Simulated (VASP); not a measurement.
# TaRh3 (P1) in VASP: a series of runs

The runs below take TaRh3 through single point, with PBE+U.

Program: VASP 6.6.1. These are calculated values, not measurements. Logs are shortened: lines on timing, memory, paths and dates and some standing lists are left out, and cuts for length are marked.

### Step 1. The cell of the first run

The typed cell holds 4 atoms: a = 3.866 Å, b = 3.894 Å, c = 3.859 Å, α = 93.97°, β = 90.18°, γ = 88.24°.

### Step 2. Single point, PBE+U, collinear spin, ferromagnetic start

INCAR

```
ALGO = Normal
EDIFF = 1E-6
ENCUT = 400
GGA = PE
GGA_COMPAT = F
ISIF = 2
ISMEAR = -4
ISPIN = 2
LASPH = T
LCHARG = F
LDAU = T
LDAUJ = 0 0
LDAUL = -1 2
LDAUPRINT = 1
LDAUTYPE = 2
LDAUU = 0 2.12
LMAXMIX = 4
LORBIT = 11
LREAL = F
LWAVE = F
MAGMOM = 0.2 0.2 0.2 0.2
NBANDS = 40
NELM = 200
PREC = Accurate
SIGMA = 0.1
```

KPOINTS

```
k-points
0
Gamma
  5 5 5
```

POSCAR

```
TaRh3
1.0
    3.8658370000      0.0594100000     -0.0049570000
    0.0594100000      3.8917010000     -0.1342260000
   -0.0049570000     -0.1342260000      3.8562450000
Ta Rh
1 3
Direct
    0.0086040000      0.5162490000      0.5215850000
    0.5013960000      0.9855490000      0.4855000000
    0.5074620000      0.5065240000      0.9706560000
    0.9660360000      0.9843410000      0.9996310000
```

Potentials or basis: VASP PAW PBE potentials, release 64 (Ta_pv, Rh_pv).

Command:

```bash
cat potpaw_PBE.64/Ta_pv/POTCAR potpaw_PBE.64/Rh_pv/POTCAR > POTCAR
mpirun -np 1 vasp_std > vasp.out
```

OUTCAR:

```text
EDIFF = 1E-6
   ENCUT = 400
   GGA = PE
   ISIF = 2
   ISMEAR = -4
   ISPIN = 2
   LASPH = T
   LORBIT = 11
   LREAL = F
   NELM = 200
   PREC = Accurate

 ion  position               nearest neighbor table
   1  0.009  0.516  0.522-   4 2.50   3 2.59   3 2.61   2 2.65   2 2.69   2 2.76   4 2.80   4 2.81
                             3 2.87   3 2.87   4 2.88   2 2.89
   2  0.501  0.986  0.486-   4 2.60   3 2.63   1 2.65   3 2.66   4 2.67   1 2.69   3 2.73   1 2.76
                             4 2.79   4 2.87   1 2.89   3 2.94
   3  0.507  0.507  0.971-   1 2.59   4 2.61   1 2.61   2 2.63   2 2.66   4 2.66   2 2.73   4 2.76
                             1 2.87   1 2.87   2 2.94   4 2.97
   4  0.966  0.984  1.000-   1 2.50   2 2.60   3 2.61   3 2.66   2 2.67   3 2.76   2 2.79   1 2.80
                             1 2.81   2 2.87   1 2.88   3 2.97

  LATTYP: Found a triclinic cell.
 ALAT       =     3.8944682359
 B/A-ratio  =     0.9907857183
 C/A-ratio  =     0.9927662576
 COS(alpha) =     0.0031003753
 COS(beta)  =     0.0306525533
 COS(gamma) =     0.0692261418

  Lattice vectors:

 A1 = (  -0.0594100000,  -3.8917010000,   0.1342260000)
 A2 = (  -0.0049570000,  -0.1342260000,   3.8562450000)
 A3 = (  -3.8658370000,  -0.0594100000,   0.0049570000)

Analysis of symmetry for initial positions (statically):
=====================================================================
 Subroutine PRICEL returns:
 Original cell was already a primitive cell.

 Routine SETGRP: Setting up the symmetry group for a
 triclinic supercell.

 Subroutine GETGRP returns: Found  1 space group operations
 (whereof  1 operations were pure point group operations)
 out of a pool of  2 trial point group operations.

The static configuration has the point symmetry C_1 .

Analysis of symmetry for dynamics (positions and initial velocities):
=====================================================================
 Subroutine PRICEL returns:
 Original cell was already a primitive cell.

 Routine SETGRP: Setting up the symmetry group for a
 triclinic supercell.

 Subroutine GETGRP returns: Found  1 space group operations
 (whereof  1 operations were pure point group operations)
 out of a pool of  2 trial point group operations.

The dynamic configuration has the point symmetry C_1 .

Analysis of structural, dynamic, and magnetic symmetry:
=====================================================================
 Subroutine PRICEL returns:
 Original cell was already a primitive cell.

 Routine SETGRP: Setting up the symmetry group for a
 triclinic supercell.

 Subroutine GETGRP returns: Found  1 space group operations
 (whereof  1 operations were pure point group operations)
 out of a pool of  2 trial point group operations.

The overall configuration has the point symmetry C_1 .

 Subroutine INISYM returns: Found  1 space group operations
 (whereof  1 operations are pure point group operations),
 and found     1 'primitive' translations

----------------------------------------------------------------------------------------

                                     Primitive cell

  volume of cell :      57.9327

  direct lattice vectors                    reciprocal lattice vectors
     3.865837000  0.059410000 -0.004957000     0.258737041 -0.003943095  0.000195344
[... 86 lines left out ...]
   ISPIN  =      2    spin polarized calculation?
   LNONCOLLINEAR =      F non collinear calculations
   LSORBIT =      F    spin-orbit coupling
   LASPH  =      T    aspherical Exc in radial PAW
   ENCUT  =  400.0 eV  29.40 Ry    5.42 a.u.   6.30  6.35  6.29*2*pi/ulx,y,z
   NELM   =    200;   NELMIN=  2; NELMDL= -5     # of ELM steps
   EDIFF  = 0.1E-05   stopping-criterion for ELM
   LREAL  =      F    real-space projection
   EDIFFG = 0.1E-04   stopping-criterion for IOM
   NSW    =      0    number of steps for IOM
   IBRION =     -1    ionic relax: 0-MD 1-quasi-New 2-CG
   NFREE  =      0    steps in history (QN), initial steepest desc. (CG)
   ISIF   =      2    stress and relaxation
   ISYM   =      2    0-nonsym 1-usesym 2-fastsym
   POTIM  = 0.5000    time-step for ionic-motion
   TEBEG  =    0.0;   TEEND  =   0.0 temperature during run
   PSTRESS=    0.0 pullay stress
   NELECT =      56.0000    total number of electrons
   NUPDOWN=      -1.0000    fix difference up-down
   EMIN   =  10.00;   EMAX   =-10.00  energy-range for DOS
   EFERMI =   0.00;   METHOD = LEGACY
   ISMEAR =    -4;   SIGMA  =   0.10  broadening in eV -4-tet -1-fermi 0-gaus
   EFERMI_NEDOS =   21; number of points for ismear=-14 and -15
   IALGO  =     38    algorithm
   IMIX   =      4    mixing-type and parameters
     AMIX     =   0.40;   BMIX     =  1.00
     AMIX_MAG =   1.60;   BMIX_MAG =  1.00
  volume/ion in A,a.u.               =      14.48        97.74
  Fermi-wavevector in a.u.,A,eV,Ry     =   1.618687  3.058875 35.649278  2.620148
  Thomas-Fermi vector in A             =   2.712910
   LORBIT       =     11    0 simple, 1 ext, 2 COOP (PROOUT), +10 PAW based schemes
 LDA+U is selected, type is set to LDAUTYPE =  2
   angular momentum for each species LDAUL =    -1    2
   U (eV)           for each species LDAUU =   0.0  2.1
   J (eV)           for each species LDAUJ =   0.0  0.0
   GGA     = PE    functional components
   LHFCALC =     F    Hartree Fock is set to
   AEXX    =    0.0000 exact exchange contribution
   IVDW    =     0    specifies the selected vdW correction
   LEPSILON=     F    determine dielectric tensor
   LRPA    =     F    only Hartree local field effects (RPA)
 spin polarized calculation
 Fermi weights with tetrahedron method witout Bloechl corrections
  energy-cutoff  :      400.00
  volume of cell :       57.93
 maximum number of plane-waves:      1068
 NGX is ok and might be reduce to    28
   NGX = 13   NGY = 13   NGZ = 13

 number of electron      56.0000000 magnetization      -0.0002090

atom =   2  type =  2  l = 2

 onsite density matrix

spin component  1
[... 83 lines left out ...]
  o =  0.6687  v =  0.0000  0.0000  0.0000  0.0000  0.0000  0.4229 -0.0260  0.0101 -0.9056  0.0146      0.0000  0.0000  0.0000  0.0000  0.0000  0.0000  0.0000  0.0000  0.0000  0.0000
  o =  0.6687  v =  0.4226 -0.0260  0.0101 -0.9058  0.0146  0.0000  0.0000  0.0000  0.0000  0.0000      0.0000  0.0000  0.0000  0.0000  0.0000  0.0000  0.0000  0.0000  0.0000  0.0000
  o =  0.6709  v =  0.0000  0.0000  0.0000  0.0000  0.0000  0.9038  0.0109  0.0551  0.4229  0.0335      0.0000  0.0000  0.0000  0.0000  0.0000  0.0000  0.0000  0.0000  0.0000  0.0000
  o =  0.6709  v =  0.9040  0.0109  0.0551  0.4226  0.0335  0.0000  0.0000  0.0000  0.0000  0.0000      0.0000  0.0000  0.0000  0.0000  0.0000  0.0000  0.0000  0.0000  0.0000  0.0000
  o =  0.7241  v = -0.0653  0.0044  0.8512 -0.0127  0.5206  0.0000  0.0000  0.0000  0.0000  0.0000      0.0000  0.0000  0.0000  0.0000  0.0000  0.0000  0.0000  0.0000  0.0000  0.0000
  o =  0.7241  v =  0.0000  0.0000  0.0000  0.0000  0.0000 -0.0653  0.0044  0.8512 -0.0127  0.5206      0.0000  0.0000  0.0000  0.0000  0.0000  0.0000  0.0000  0.0000  0.0000  0.0000
  o =  0.7766  v =  0.0000  0.0000  0.0000  0.0000  0.0000  0.0019  0.9829  0.0909 -0.0288 -0.1573      0.0000  0.0000  0.0000  0.0000  0.0000  0.0000  0.0000  0.0000  0.0000  0.0000
  o =  0.7766  v =  0.0019  0.9829  0.0909 -0.0288 -0.1574  0.0000  0.0000  0.0000  0.0000  0.0000      0.0000  0.0000  0.0000  0.0000  0.0000  0.0000  0.0000  0.0000  0.0000  0.0000
  o =  0.8150  v = -0.0025  0.1818 -0.5139  0.0014  0.8384  0.0000  0.0000  0.0000  0.0000  0.0000      0.0000  0.0000  0.0000  0.0000  0.0000  0.0000  0.0000  0.0000  0.0000  0.0000
  o =  0.8150  v =  0.0000  0.0000  0.0000  0.0000  0.0000 -0.0025  0.1818 -0.5139  0.0014  0.8384      0.0000  0.0000  0.0000  0.0000  0.0000  0.0000  0.0000  0.0000  0.0000  0.0000

 number of electron      56.0000000 magnetization       0.0001359

 Free energy of the ion-electron system (eV)
  ---------------------------------------------------
  ext. energy  EPLUGINS =         0.00000000
  ---------------------------------------------------
  free energy    TOTEN  =       -29.07125705 eV

  energy without entropy =      -29.07125705  energy(sigma->0) =      -29.07125705

 E-fermi :  10.2106     XC(G=0): -13.7010

 val. band max:       10.4982905747   @ k =  -0.4000   0.4000   0.4000
 cond. band min:      10.1375931681   @ k =   0.4000   0.2000   0.4000
 fundamental gap:     -0.3606974066
 Fermi energy:        10.2106468273

 spin component 1

 k-point     1 :       0.0000    0.0000    0.0000
  band No.  band energies     occupation
      1     -36.1191      1.00000
      2     -36.1065      1.00000
      3     -36.0755      1.00000
      4     -35.8441      1.00000
      5     -35.8240      1.00000
      6     -35.8016      1.00000
[... 2057 lines left out ...]
     39      22.8213      0.00000
     40      23.3140      0.00000

 [... further k-points ...]

------------------------ aborting loop because EDIFF is reached ----------------------------------------

  FORCE on cell =-STRESS in cart. coord.  units (eV):
  Direction    XX          YY          ZZ          XY          YZ          ZX
  --------------------------------------------------------------------------------------
  -------------------------------------------------------------------------------------
  Total        2.3499995      2.1237200      3.1049663     -1.0479522      4.3702392     -0.0673151
  in kB       64.9912004     58.7332518     85.8704396    -28.9819943    120.8626198     -1.8616555
  external PRESSURE =      69.8649640 kB  Pullay stress =       0.0000000 kB

 VOLUME and BASIS-vectors are now :
 -----------------------------------------------------------------------------
  energy-cutoff  :      400.00
  volume of cell :       57.93
      direct lattice vectors                 reciprocal lattice vectors
     3.865837000  0.059410000 -0.004957000     0.258737041 -0.003943095  0.000195344
     0.059410000  3.891701000 -0.134226000    -0.003943095  0.257325992  0.008951789
    -0.004957000 -0.134226000  3.856245000     0.000195344  0.008951789  0.259631463

 POSITION                                       TOTAL-FORCE (eV/Angst)
 -----------------------------------------------------------------------------------
      0.06135      1.93959      1.94202        -0.087158     -0.897290     -1.296239
      1.99446      3.80008      1.73744        -0.866355      0.564230      0.412520
      1.98705      1.87110      3.67258        -0.784332     -0.654265      0.689026
      3.78806      3.75398      3.71791         1.737845      0.987325      0.194693
 -----------------------------------------------------------------------------------
    total drift:                                0.000173      0.000629      0.000156

  FREE ENERGIE OF THE ION-ELECTRON SYSTEM (eV)
  ---------------------------------------------------
  free  energy   TOTEN  =       -29.0712570517 eV

  energy  without entropy=      -29.0712570517  energy(sigma->0) =      -29.07125705

 total charge

# of ion       s       p       d       tot
------------------------------------------
    1        0.400   6.194   2.211   8.805
    2        0.426   6.310   7.249  13.985
    3        0.431   6.315   7.259  14.006
    4        0.430   6.315   7.259  14.003
--------------------------------------------------
tot          1.687  25.134  23.978  50.799

 magnetization (x)

# of ion       s       p       d       tot
------------------------------------------
    1       -0.000  -0.000  -0.000  -0.000
    2        0.000   0.000   0.000   0.000
    3        0.000   0.000   0.000   0.000
    4        0.000   0.000   0.000   0.000
--------------------------------------------------
tot          0.000  -0.000   0.000   0.000
```

Run time: 3.7 min. Hardware: 1 thread of Oxide Virtual Turin-like, shared host; peak memory 0.24 GiB.

Results:

| Quantity | Value |
| --- | --- |
| Free energy | -29.0713 eV |
| Pressure | 7.0 GPa |
| Largest force | 2.008 eV/Å |
| Band gap on the k mesh | zero (filled and empty bands overlap) |
| Net moment | 0.00 μB per cell |
| Valence electrons inside the program's atomic spheres | Ta 8.80; Rh 13.98, 14.01, 14.00 |

Forces in eV/Å, atoms in the order of the input:
```
Ta  -0.087 -0.897 -1.296
Rh  -0.866  0.564  0.413
Rh  -0.784 -0.654  0.689
Rh   1.738  0.987  0.195
```

Levels at points of the mesh, in eV from the Fermi level:
Spin up:
| k point | band 24 | band 25 | band 26 | band 27 | band 28 | band 29 | band 30 | band 31 | band 32 | band 33 |
| --- | --- | --- | --- | --- | --- | --- | --- | --- | --- | --- |
| (0.00, 0.00, 0.00) | -0.72 | 0.22 | 0.82 | 0.96 | 1.05 | 2.51 | 2.74 | 3.64 | 3.91 | 4.12 |
Spin down:
```csv
k point,band 25,band 26,band 27,band 28,band 29,band 30,band 31,band 32
"(0.00, 0.00, 0.00)",0.22,0.82,0.96,1.05,2.51,2.74,3.64,3.91
```

Eigenvalues of the final occupation matrices:
```tsv
site	spin	trace	eigenvalues
site 2 d	1	3.65	0.66 0.67 0.73 0.77 0.81
site 2 d	2	3.65	0.66 0.67 0.73 0.77 0.81
site 3 d	1	3.66	0.66 0.67 0.73 0.78 0.81
site 3 d	2	3.66	0.66 0.67 0.73 0.78 0.81
site 4 d	1	3.66	0.67 0.67 0.72 0.78 0.81
site 4 d	2	3.66	0.67 0.67 0.72 0.78 0.81
```

Caveat: the cell stands under pressure; spin-orbit coupling is left out, which moves the levels of the heavy elements; the U is typed as a test and isn't derived for this compound; forces of over 1 eV/Å act on the atoms, so gaps and moduli don't describe the material at rest; tetrahedron occupations give inexact forces and stress in metals. The state reached can hang on the start; a lower one may exist.

### Step 3. Single point, PBE+U, collinear spin, zero start

INCAR

```
SYSTEM = TaRh3
ALGO = Normal
EDIFF = 1E-6
ENCUT = 400
GGA = PE
GGA_COMPAT = .False.
ISIF = 2
ISMEAR = -5
ISPIN = 2
LASPH = .True.
LCHARG = .False.
LDAU = .True.
LDAUJ = 0 0
LDAUL = -1 2
LDAUPRINT = 1
LDAUTYPE = 2
LDAUU = 0 2.12
LMAXMIX = 4
LORBIT = 11
LREAL = .False.
LWAVE = .False.
MAGMOM = 0 0 0 0
NBANDS = 40
NELM = 200
PREC = Accurate
SIGMA = 0.1
```

KPOINTS

```
k-points
0
Gamma
  5 5 5
  0 0 0
```

POSCAR is that of step 2.

Potentials or basis: VASP PAW PBE potentials, release 64 (Ta_pv, Rh_pv).

Command:

```bash
cat potpaw_PBE.64/Ta_pv/POTCAR potpaw_PBE.64/Rh_pv/POTCAR > POTCAR
mpirun -np 1 vasp_std > vasp.out
```

Run time: 4.5 min. Hardware: 1 thread of Oxide Virtual Turin-like, shared host; peak memory 0.24 GiB.

It converged, with:

| Property | Result |
| --- | --- |
| Free energy | -29.2156 eV |
| Pressure | 6.4 GPa |
| Largest force | 2.061 eV/Å |
| Band gap on the k mesh | zero (filled and empty bands overlap) |
| Net moment | 0.00 μB per cell |
| Valence electrons inside the program's atomic spheres | Ta 8.80; Rh 13.98, 14.01, 14.00 |

Forces on the atoms (eV/Å):
```
Ta  -0.097 -0.905 -1.308
Rh  -0.886  0.576  0.420
Rh  -0.808 -0.677  0.720
Rh   1.791  1.006  0.168
```

Stress tensor (GPa, compression positive):
```
 5.97 -3.07 -0.13
-3.07  5.23 12.26
-0.13 12.26  7.93
```

Levels at points of the mesh, in eV from the Fermi level:
Spin up:
```
           k point  band 25  band 26  band 27  band 28  band 29  band 30  band 31  band 32
(0.00, 0.00, 0.00)     0.22     0.82     0.96     1.05     2.51     2.74     3.64     3.91
```
Spin down:
```csv
k point,band 24,band 25,band 26,band 27,band 28,band 29,band 30,band 31,band 32,band 33
"(0.00, 0.00, 0.00)",-0.73,0.22,0.82,0.96,1.05,2.51,2.74,3.64,3.91,4.12
```

Eigenvalues of the final occupation matrices:
| site | spin | trace | eigenvalues |
| --- | --- | --- | --- |
| site 2 d | 1 | 3.65 | 0.66 0.66 0.74 0.78 0.82 |
| site 2 d | 2 | 3.65 | 0.66 0.66 0.74 0.78 0.82 |
| site 3 d | 1 | 3.66 | 0.66 0.67 0.73 0.78 0.81 |
| site 3 d | 2 | 3.66 | 0.66 0.67 0.73 0.78 0.81 |
| site 4 d | 1 | 3.66 | 0.67 0.67 0.72 0.78 0.82 |
| site 4 d | 2 | 3.66 | 0.67 0.67 0.72 0.78 0.82 |

Caveat: the cell stands under pressure; spin-orbit coupling is left out, which moves the levels of the heavy elements; the U is typed as a test and isn't derived for this compound; forces of over 1 eV/Å act on the atoms, so gaps and moduli don't describe the material at rest; tetrahedron occupations give inexact forces and stress in metals.
